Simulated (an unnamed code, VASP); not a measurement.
## Te in VASP and in the unnamed code

```
Te
1.0
     0.00000    2.11048    3.76847
     2.08693    0.00000    3.76847
     2.08693    2.11048    0.00000
Te
1
Direct
  0.00000 0.00000 0.00000
```

Alike in both runs: functional PBEsol; k mesh 6 × 6 × 6; occupations gaussian, width 0.1 eV; no spin polarisation.

The unnamed code relaxed the structure, and its values are those at the end. VASP's run is a single point on that final structure, the one shown.

```csv
,VASP,unnamed code
version,VASP 6.6.1,unnamed code
potentials or method,"VASP PAW PBE potentials, release 64 (Te)","scalar-relativistic, plane waves, PAW"
plane-wave cutoff (eV),520,420
valence electrons in the cell,6,16
```

```tsv
	VASP	unnamed code	unnamed code less VASP
gap on the k mesh at the Fermi level (eV)	none	none	-
pressure (GPa)	0.0	0.0	-0.04
```

VASP's potentials were made for PBE, not for PBEsol. A gap of «none» marks a metal or a gap that the smearing closes. The functional is the same, so the differences come from potentials, cutoffs and numerics. VASP's potentials hold 6 valence electrons a cell and the unnamed code's 16, so a difference there can come from the potentials and not from the codes.

The k mesh is coarse, so the values compare programs but aren't converged. Neither program's run includes spin-orbit coupling.
